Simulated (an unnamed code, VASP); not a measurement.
**Two plane-wave programs on Si3N4**

```
CELL_PARAMETERS angstrom
7.60150 0.00000 0.00000
-3.80075 6.58309 0.00000
0.00000 0.00000 2.90610
ATOMIC_POSITIONS crystal
Si 0.76797 0.17408 0.25000
Si 0.59389 0.76797 0.75000
Si 0.82592 0.59389 0.25000
Si 0.23203 0.82592 0.75000
Si 0.40611 0.23203 0.25000
Si 0.17408 0.40611 0.75000
N 0.02995 0.32988 0.25000
N 0.70007 0.02995 0.75000
N 0.67012 0.70007 0.25000
N 0.97005 0.67012 0.75000
N 0.29993 0.97005 0.25000
N 0.32988 0.29993 0.75000
N 0.66667 0.33333 0.25000
N 0.33333 0.66667 0.75000
```

Alike in both runs: task electric field gradients; functional r2SCAN; k mesh 4 × 4 × 10; occupations fermi-dirac, width 0.02 eV; no spin polarisation.

```csv
,VASP,unnamed code
version,VASP 6.6.1,unnamed code
potentials or method,"VASP PAW PBE potentials, release 64 (Si, N)","plane-wave PAW, scalar-relativistic"
plane-wave cutoff (eV),520,500
valence electrons in the cell,64,64
```

The unnamed code gave:

```
gap on the k mesh at the Fermi level (eV)                     : 4.99
pressure (GPa)                                                : 0.1
traceless stress, the component that is largest in VASP (GPa) : -0.25
rms of the force components (eV/Å)                            : 0.018
size of Vzz on the site where it differs most (V/Å²)          : 49.5
```

What did VASP give for the same quantities?

gap on the k mesh at the Fermi level (eV): 4.99; pressure (GPa): -0.1; traceless stress, the component that is largest in VASP (GPa): -0.28; rms of the force components (eV/Å): 0.019; size of Vzz on the site where it differs most (V/Å²): 46.3.

VASP's potentials were made for PBE, not for r2SCAN. Atom by atom the forces differ by 0.001 eV/Å (rms over components). With one functional, cell and mesh, what is left measures potentials, basis and numerics.

Cost of the runs:

- unnamed code: 31 s of wall time on 1 thread of an Intel Xeon Platinum 8259CL (Skylake/Cascade Lake), started by `dft run input.yaml --threads 1 --pin off --max-ram 2560MiB --backend cpu --events-out ev --progress --plain --runs-dir out`.

Each run was timed once on a shared host, so it is rough. A run may also have computed things that aren't shown. The unnamed code was a development build. These times show the scale of the cost.
